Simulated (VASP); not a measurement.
# NbSeS in VASP: further runs

NbSeS is run at these levels: PBE+D3(BJ); tasks: single point.

All numbers are computed with VASP 6.6.1; they aren't measurements. Logs are shortened: lines on timing, memory, paths and dates and some standing lists are left out, and cuts for length are marked.

### Step 1. The cell of the first run

The cell holds a slab with vacuum, 3 atoms: a = 3.379 Å, b = 3.379 Å, c = 20.240 Å, α = 90.00°, β = 90.00°, γ = 120.00°.

### Step 2. Single point, PBE+D3(BJ)

INCAR

```
PREC     = Accurate       # precision mode
ENCUT    = 400            # plane-wave cutoff, eV
EDIFF    = 1E-6           # SCF threshold, eV
ISMEAR   = 0              # smearing method
SIGMA    = 0.05           # smearing width, eV
LREAL    = F              # projectors in reciprocal space
LASPH    = T              # aspherical terms in the spheres
NELM     = 120            # most SCF steps
ALGO     = Normal         # electronic algorithm
ISIF     = 2              # what is computed and relaxed
LWAVE    = F              # write WAVECAR
LCHARG   = F              # write CHGCAR
LDIPOL   = T            
IDIPOL   = 3            
DIPOL    = 0.5 0.5 0.502
GGA      = PE             # functional
IVDW     = 12             # dispersion correction
NBANDS   = 20             # bands
GGA_COMPAT= F            
NELMDL   = -8
```

KPOINTS

```
Automatic mesh
0
Gamma
  24 24 1
```

POSCAR

```
NbSeS
1.0
    3.3793826654      0.0000000028      0.0000000000
   -1.6896913351      2.9266312359      0.0000000000
    0.0000000000      0.0000000000     20.2395061990
Se Nb S
1 1 1
Direct
    0.6666666667      0.3333333333      0.4199707205
    0.0000000000      0.0000000000      0.5056482278
    0.6666666667      0.3333333333      0.5800292795
```

Potentials or basis: VASP PAW PBE potentials, release 64 (Se, Nb_sv, S).

On the command line:

```console
$ cat potpaw_PBE.64/Se/POTCAR potpaw_PBE.64/Nb_sv/POTCAR potpaw_PBE.64/S/POTCAR > POTCAR
$ mpirun -np 1 vasp_std > vasp.out
```

OUTCAR:

```text
PREC = Accurate
   ENCUT = 400
   EDIFF = 1E-6
   ISMEAR = 0
   LREAL = F
   LASPH = T
   NELM = 120
   ISIF = 2
   GGA = PE
   IVDW = 12
   NELMDL = -8
 IVDW          = 12

 ion  position               nearest neighbor table
   1  0.667  0.333  0.420-   2 2.61   2 2.61   2 2.61
   2  0.000  0.000  0.506-   3 2.46   3 2.46   3 2.46   1 2.61   1 2.61   1 2.61
   3  0.667  0.333  0.580-   2 2.46   2 2.46   2 2.46

  LATTYP: Found a hexagonal cell.
 ALAT       =     3.3793826654
 C/A-ratio  =     5.9891134574

  Lattice vectors:

 A1 = (   3.3793826654,   0.0000000028,   0.0000000000)
 A2 = (  -1.6896913351,   2.9266312359,   0.0000000000)
 A3 = (   0.0000000000,   0.0000000000,  20.2395061990)

Analysis of symmetry for initial positions (statically):
=====================================================================
 Subroutine PRICEL returns:
 Original cell was already a primitive cell.

 Routine SETGRP: Setting up the symmetry group for a
 hexagonal supercell.

 Subroutine GETGRP returns: Found  6 space group operations
 (whereof  6 operations were pure point group operations)
 out of a pool of 24 trial point group operations.

The static configuration has the point symmetry C_3v.

Analysis of symmetry for dynamics (positions and initial velocities):
=====================================================================
 Subroutine PRICEL returns:
 Original cell was already a primitive cell.

 Routine SETGRP: Setting up the symmetry group for a
 hexagonal supercell.

 Subroutine GETGRP returns: Found  6 space group operations
 (whereof  6 operations were pure point group operations)
 out of a pool of 24 trial point group operations.

The dynamic configuration has the point symmetry C_3v.

 Subroutine INISYM returns: Found  6 space group operations
 (whereof  6 operations are pure point group operations),
 and found     1 'primitive' translations

----------------------------------------------------------------------------------------

                                     Primitive cell

  volume of cell :     200.1729

  direct lattice vectors                    reciprocal lattice vectors
     3.379382665  0.000000003  0.000000000     0.295912034  0.170844893  0.000000000
    -1.689691335  2.926631236  0.000000000    -0.000000000  0.341689786  0.000000000
     0.000000000  0.000000000 20.239506199     0.000000000  0.000000000  0.049408320

  length of vectors
     3.379382665  3.379382665 20.239506199     0.341689786  0.341689786  0.049408320

  position of ions in fractional coordinates (direct lattice)
     0.666666667  0.333333333  0.419970720
     0.000000000  0.000000000  0.505648228
     0.666666667  0.333333333  0.580029280

  ion indices of the primitive-cell ions
   primitive index   ion index
                 1           1
                 2           2
                 3           3

----------------------------------------------------------------------------------------

 KPOINTS: Automatic mesh

Automatic generation of k-mesh.
 Grid dimensions read from file:
 generate k-points for:   24   24    1

 Generating k-lattice:

  Cartesian coordinates                     Fractional coordinates (reciprocal lattice)
     0.012329668  0.007118537  0.000000000     0.041666667  0.000000000  0.000000000
    -0.000000000  0.014237074  0.000000000    -0.000000000  0.041666667  0.000000000
     0.000000000  0.000000000  0.049408320     0.000000000  0.000000000  1.000000000

  Length of vectors
     0.014237074  0.014237074  0.049408320

  Shift w.r.t. Gamma in fractional coordinates (k-lattice)
     0.000000000  0.000000000  0.000000000

 Subroutine IBZKPT returns following result:
 ===========================================

 Found     61 irreducible k-points:

 Following reciprocal coordinates:
            Coordinates               Weight
  0.000000  0.000000  0.000000      1.000000
  0.041667 -0.000000  0.000000      6.000000
  0.083333 -0.000000  0.000000      6.000000
  0.125000  0.000000  0.000000      6.000000
  0.166667 -0.000000  0.000000      6.000000
  0.208333  0.000000  0.000000      6.000000
[... 16 lines left out ...]
  0.416667  0.041667  0.000000     12.000000
  0.458333  0.041667  0.000000     12.000000
 [... further k-points ...]
   k-points           NKPTS =     61   k-points in BZ     NKDIM =     61   number of bands    NBANDS=     20
   number of dos      NEDOS =    301   number of ions     NIONS =      3
   total plane-waves  NPLWV =  80640
   dimension x,y,z NGX =    24 NGY =   24 NGZ =  140
   dimension x,y,z NGXF=    48 NGYF=   48 NGZF=  280
   ions per type =               1   1   1
   NGX,Y,Z   is equivalent  to a cutoff of  11.81, 11.81, 11.50 a.u.
   NGXF,Y,Z  is equivalent  to a cutoff of  23.61, 23.61, 23.00 a.u.
 SYSTEM =  unknown system
   PREC   = accura    normal or accurate (medium, high low for compatibility)
   ISTART =      0    job   : 0-new  1-cont  2-samecut
   ICHARG =      2    charge: 1-file 2-atom 10-const
[... 45 lines left out ...]
  ext. energy  EPLUGINS =         0.00000000
  ---------------------------------------------------
  free energy    TOTEN  =       -20.71644451 eV

  energy without entropy =      -20.71307957  energy(sigma->0) =      -20.71476204

 E-fermi :  -2.1281     XC(G=0):  -3.7009

 val. band max:       -2.1460573187   @ k =   0.4167   0.0833   0.0000
 cond. band min:      -2.1134617365   @ k =   0.4583   0.0833   0.0000
 fundamental gap:      0.0325955822
 Fermi energy:        -2.1280558516

 k-point     1 :       0.0000    0.0000    0.0000
  band No.  band energies     occupation
      1     -57.0919      2.00000
      2     -33.1906      2.00000
      3     -33.0362      2.00000
      4     -33.0362      2.00000
      5     -15.7554      2.00000
      6     -14.6086      2.00000
[... 12 lines left out ...]
     19       3.3427      0.00000
     20       3.4904      0.00000

 k-point     2 :       0.0417   -0.0000    0.0000
  band No.  band energies     occupation
      1     -57.0913      2.00000
      2     -33.1894      2.00000
      3     -33.0419      2.00000
      4     -33.0375      2.00000
      5     -15.7338      2.00000
      6     -14.6004      2.00000
[... 12 lines left out ...]
     19       3.3904      0.00000
     20       3.5465      0.00000

 k-point     3 :       0.0833   -0.0000    0.0000
  band No.  band energies     occupation
      1     -57.0899      2.00000
      2     -33.1859      2.00000
      3     -33.0587      2.00000
      4     -33.0412      2.00000
      5     -15.6699      2.00000
      6     -14.5761      2.00000
[... 12 lines left out ...]
     19       3.5128      0.00000
     20       3.7413      0.00000

 k-point     4 :       0.1250    0.0000    0.0000
  band No.  band energies     occupation
      1     -57.0875      2.00000
      2     -33.1802      2.00000
      3     -33.0852      2.00000
      4     -33.0472      2.00000
      5     -15.5666      2.00000
      6     -14.5368      2.00000
[... 12 lines left out ...]
     19       3.6795      0.00000
     20       4.0630      0.00000

 k-point     5 :       0.1667   -0.0000    0.0000
  band No.  band energies     occupation
      1     -57.0844      2.00000
      2     -33.1730      2.00000
      3     -33.1196      2.00000
      4     -33.0549      2.00000
      5     -15.4282      2.00000
      6     -14.4845      2.00000
[... 12 lines left out ...]
     19       3.8881      0.00000
     20       4.3893      0.00000
[... 353 lines left out ...]
      6     -14.1700      2.00000
[... 12 lines left out ...]
     19       5.2134      0.00000
     20       5.3122      0.00000

 k-point    22 :       0.3750    0.0417    0.0000
  band No.  band energies     occupation
      1     -57.0650      2.00000
      2     -33.3290      2.00000
      3     -33.1260      2.00000
      4     -33.1061      2.00000
      5     -14.4301      2.00000
      6     -14.1106      2.00000
[... 12 lines left out ...]
     19       5.2629      0.00000
     20       5.5225      0.00000

 k-point    23 :       0.4167    0.0417    0.0000
  band No.  band energies     occupation
      1     -57.0630      2.00000
      2     -33.3493      2.00000
      3     -33.1214      2.00000
      4     -33.1110      2.00000
      5     -14.3165      2.00000
      6     -14.0652      2.00000
[... 12 lines left out ...]
     19       5.4686      0.00000
     20       5.7159      0.00000

 k-point    24 :       0.4583    0.0417    0.0000
  band No.  band energies     occupation
      1     -57.0620      2.00000
      2     -33.3598      2.00000
      3     -33.1190      2.00000
      4     -33.1136      2.00000
      5     -14.2574      2.00000
      6     -14.0399      2.00000
[... 12 lines left out ...]
     19       5.6226      0.00000
     20       5.8275      0.00000

 [... further k-points ...]

------------------------ aborting loop because EDIFF is reached ----------------------------------------

 vacuum level on the upper side and lower side of the slab       (xc-potential included)         0.004        -0.213

 Edisp (eV)   -0.96177

 E8    (eV) :    -0.4373

  FORCE on cell =-STRESS in cart. coord.  units (eV):
  Direction    XX          YY          ZZ          XY          YZ          ZX
  --------------------------------------------------------------------------------------
  -------------------------------------------------------------------------------------
  Total      -0.17225    -0.17225    -0.05924    -0.00000     0.00000     0.00000
  in kB      -1.37868    -1.37868    -0.47417    -0.00000     0.00000     0.00000
  external pressure =       -1.08 kB  Pullay stress =        0.00 kB

 VOLUME and BASIS-vectors are now :
 -----------------------------------------------------------------------------
  energy-cutoff  :      400.00
  volume of cell :      200.17
      direct lattice vectors                 reciprocal lattice vectors
     3.379382665  0.000000003  0.000000000     0.295912034  0.170844893  0.000000000
    -1.689691335  2.926631236  0.000000000    -0.000000000  0.341689786  0.000000000
     0.000000000  0.000000000 20.239506199     0.000000000  0.000000000  0.049408320

 POSITION                                       TOTAL-FORCE (eV/Angst)
 -----------------------------------------------------------------------------------
      1.68969      0.97554      8.50000         0.000000      0.000000     -0.009881
      0.00000      0.00000     10.23407        -0.000000     -0.000000     -0.007573
      1.68969      0.97554     11.73951        -0.000000      0.000000      0.017454
 -----------------------------------------------------------------------------------
    total drift:                               -0.000000      0.000000     -0.000497

  FREE ENERGIE OF THE ION-ELECTRON SYSTEM (eV)
  ---------------------------------------------------
  free  energy   TOTEN  =       -21.6782165545 eV

  energy  without entropy=      -21.6748516190  energy(sigma->0) =      -21.67653409

 vacuum level on the upper side and lower side of the slab         3.612         3.389
```

Wall time 6 min (1 thread of Intel Xeon 6975P-C, shared host); peak memory 0.38 GiB.

What came out:

| Item | Value |
| --- | --- |
| Free energy | -21.6782 eV |
| Largest force | 0.017 eV/Å |
| Dispersion energy per atom | -0.321 eV |

Forces on the atoms (eV/Å):
```
Se   0.000  0.000 -0.010
Nb   0.000  0.000 -0.008
S    0.000  0.000  0.017
```

### Step 3. Single point, PBE+D3(BJ), collinear spin, ferromagnetic start

INCAR

```
SYSTEM = NbSeS
PREC = Accurate
ENCUT = 400
EDIFF = 1E-6
ISMEAR = 0
SIGMA = 0.05
LREAL = .FALSE.
LASPH = .TRUE.
NELM = 200
ALGO = Normal
ISIF = 2
LWAVE = .FALSE.
LCHARG = .FALSE.
ISPIN = 2
MAGMOM = 0 -0.12 0
LORBIT = 11
LMAXMIX = 4
LDIPOL = .TRUE.
IDIPOL = 3
DIPOL = 0.5 0.5 0.502
GGA = PE
IVDW = 12
NBANDS = 24
GGA_COMPAT = .FALSE.
NELMDL = -8
```

KPOINTS

```
regular mesh
0
G
  9 9 1
  0 0 0
```

POSCAR is that of step 2.

Potentials or basis: VASP PAW PBE potentials, release 64 (Se, Nb_sv, S).

On the command line:

```console
$ cat potpaw_PBE.64/Se/POTCAR potpaw_PBE.64/Nb_sv/POTCAR potpaw_PBE.64/S/POTCAR > POTCAR
$ mpirun -np 1 vasp_std > vasp.out
```

Wall time 3.6 min (1 thread of Intel Xeon 6975P-C, shared host); peak memory 0.35 GiB.

The run converged. Its results:

```
Free energy                                           : -21.6833 eV
Largest force                                         : 0.015 eV/Å
Net moment                                            : 0.00 μB per cell
Valence electrons inside the program's atomic spheres : Se 3.87; Nb 10.58; S 3.73
Dispersion energy per atom                            : -0.321 eV
```

Forces on the atoms (eV/Å):
```
Se   0.000  0.000  0.015
Nb   0.000  0.000 -0.002
S    0.000  0.000 -0.013
```

Levels at points of the mesh, in eV from the Fermi level:
Spin up:
```
           k point  band 8  band 9  band 10  band 11  band 12  band 13  band 14  band 15  band 16  band 17
(0.00, 0.00, 0.00)   -2.28   -2.28    -1.47    -0.80    -0.80     0.83     3.06     3.06     3.27     3.27
```
Spin down:
| k point | band 10 | band 11 | band 12 | band 13 | band 14 | band 15 |
| --- | --- | --- | --- | --- | --- | --- |
| (0.00, 0.00, 0.00) | -1.47 | -0.80 | -0.80 | 0.83 | 3.06 | 3.06 |

### Step 4. Single point, PBE+D3(BJ), collinear spin, ferromagnetic start

INCAR

```
SYSTEM = NbSeS
PREC = Accurate
ENCUT = 400
EDIFF = 1E-6
ISMEAR = 0
SIGMA = 0.05
LREAL = .False.
LASPH = .True.
NELM = 200
ALGO = Normal
ISIF = 2
LWAVE = .False.
LCHARG = .False.
ISPIN = 2
MAGMOM = 0 1 0
LORBIT = 11
LMAXMIX = 4
LDIPOL = .True.
IDIPOL = 3
DIPOL = 0.5 0.5 0.502
GGA = PE
IVDW = 12
NBANDS = 24
GGA_COMPAT = .False.
NELMDL = -8
```

KPOINTS

```
regular mesh
0
Gamma
  12 12 1
  0 0 0
```

POSCAR

```
NbSeS
1.0
    3.3793826654      0.0000000028      0.0000000000
   -1.6896913351      2.9266312359      0.0000000000
    0.0000000000      0.0000000000     20.2287843407
Se Nb S
1 1 1
Direct
    0.6666666667      0.3333333333      0.4197840977
    0.0000000000      0.0000000000      0.5055070167
    0.6666666667      0.3333333333      0.5799274926
```

On the command line:

```console
$ cat potpaw_PBE.64/Se/POTCAR potpaw_PBE.64/Nb_sv/POTCAR potpaw_PBE.64/S/POTCAR > POTCAR
$ mpirun -np 1 vasp_std > vasp.out
```

It took 8.8 min on 1 thread of Intel Xeon 6975P-C, shared host; peak memory 0.39 GiB.

It converged, with:

| Item | Value |
| --- | --- |
| Free energy | -21.6773 eV |
| Largest force | 0.016 eV/Å |
| Net moment | 0.23 μB per cell |
| Site moments | Se +0.01; Nb +0.13; S +0.01 μB |
| Valence electrons inside the program's atomic spheres | Se 3.87; Nb 10.58; S 3.73 |
| Dispersion energy per atom | -0.321 eV |

Forces on the atoms (eV/Å):
```
Se   0.000  0.000 -0.005
Nb   0.000  0.000  0.016
S    0.000  0.000 -0.010
```

Levels at points of the mesh, in eV from the Fermi level:
Spin up:
| k point | band 10 | band 11 | band 12 | band 13 | band 14 | band 15 | band 16 | band 17 |
| --- | --- | --- | --- | --- | --- | --- | --- | --- |
| (0.00, 0.00, 0.00) | -1.52 | -0.87 | -0.87 | 0.72 | 3.00 | 3.00 | 3.19 | 3.19 |
| (0.50, 0.00, 0.00) | -2.74 | -1.49 | -0.78 | -0.24 | 2.73 | 3.09 | 3.96 | 4.59 |
Spin down:
```
           k point  band 8  band 9  band 10  band 11  band 12  band 13  band 14  band 15  band 16  band 17
(0.00, 0.00, 0.00)   -2.29   -2.29    -1.51    -0.82    -0.82     0.85     3.04     3.04     3.27     3.27
(0.50, 0.00, 0.00)   -4.19   -3.51    -2.70    -1.46    -0.76    -0.09     2.88     3.25     4.01     4.64
```

### Step 5. Single point, PBE+D3(BJ), collinear spin, ferromagnetic start

This run uses another cell than the first one, of 68.95 Å³/atom, 1.033 times its volume.

INCAR

```
ALGO = Normal
DIPOL = 0.5 0.5 0.502
EDIFF = 1E-6
ENCUT = 400
GGA = PE
GGA_COMPAT = False
IDIPOL = 3
ISIF = 2
ISMEAR = 0
ISPIN = 2
IVDW = 12
LASPH = True
LCHARG = False
LDIPOL = True
LMAXMIX = 4
LORBIT = 11
LREAL = False
LWAVE = False
MAGMOM = 0 1 0
NBANDS = 24
NELM = 200
NELMDL = -8
PREC = Accurate
SIGMA = 0.05
```

KPOINTS

```
k-points
0
Gamma
  12 12 1
```

POSCAR

```
NbSeS
1.0
    3.4361570100      0.0000000000      0.0000000000
   -1.7180785100      2.9757992600      0.0000000000
    0.0000000000      0.0000000000     20.2287843407
Se Nb S
1 1 1
Direct
    0.6666666700      0.3333333400      0.4201933174
    0.0000000000      0.0000000000      0.5052186070
    0.6666666700      0.3333333400      0.5798066826
```

On the command line:

```console
$ cat potpaw_PBE.64/Se/POTCAR potpaw_PBE.64/Nb_sv/POTCAR potpaw_PBE.64/S/POTCAR > POTCAR
$ mpirun -np 1 vasp_std > vasp.out
```

It took 10 min on 1 thread of Intel Xeon 6975P-C, shared host; peak memory 0.39 GiB.

Results (log left out):

| Quantity | Value |
| --- | --- |
| Free energy | -21.6482 eV |
| Largest force | 0.255 eV/Å |
| Net moment | 0.52 μB per cell |
| Site moments | Se -0.00; Nb +0.32; S +0.02 μB |
| Valence electrons inside the program's atomic spheres | Se 3.86; Nb 10.54; S 3.71 |
| Dispersion energy per atom | -0.310 eV |

Forces on the atoms (eV/Å):
```
Se   0.000  0.000  0.051
Nb   0.000  0.000  0.203
S    0.000  0.000 -0.255
```

Levels at points of the mesh, in eV from the Fermi level:
Spin up:
| k point | band 10 | band 11 | band 12 | band 13 | band 14 | band 15 | band 16 | band 17 |
| --- | --- | --- | --- | --- | --- | --- | --- | --- |
| (0.00, 0.00, 0.00) | -1.42 | -1.06 | -1.06 | 0.65 | 2.79 | 2.79 | 2.98 | 2.98 |
| (0.50, 0.00, 0.00) | -2.78 | -1.44 | -0.95 | -0.36 | 2.39 | 2.74 | 3.77 | 4.36 |
Spin down:
```
           k point  band 9  band 10  band 11  band 12  band 13  band 14  band 15  band 16
(0.00, 0.00, 0.00)   -2.30    -1.39    -0.94    -0.94     0.99     2.88     2.88     3.15
(0.50, 0.00, 0.00)   -3.44    -2.69    -1.39    -0.91     0.01     2.72     3.13     3.89
```

### Step 6. Overview

```csv
spin,cell,k mesh,gap on the mesh (eV),moment (μB),largest force (eV/Å)
off,"a = 3.379, b = 3.379, c = 20.240 Å, angles 90.0, 90.0, 120.0°, 3 atoms",24 × 24 × 1,none,-,0.02
"collinear, ferromagnetic start","a = 3.379, b = 3.379, c = 20.240 Å, angles 90.0, 90.0, 120.0°, 3 atoms",9 × 9 × 1,none,0.00,0.02
"collinear, ferromagnetic start","a = 3.379, b = 3.379, c = 20.229 Å, angles 90.0, 90.0, 120.0°, 3 atoms",12 × 12 × 1,none,0.23,0.02
"collinear, ferromagnetic start","a = 3.436, b = 3.436, c = 20.229 Å, angles 90.0, 90.0, 120.0°, 3 atoms",12 × 12 × 1,none,0.52,0.25
```

Alike in all rows: task single point; level PBE+D3(BJ); potentials or basis VASP PAW PBE potentials, release 64 (Se, Nb_sv, S); cutoff (eV) 400; smearing gaussian 0.05 eV.

Absolute energies hang on the potentials; compare differences alone.
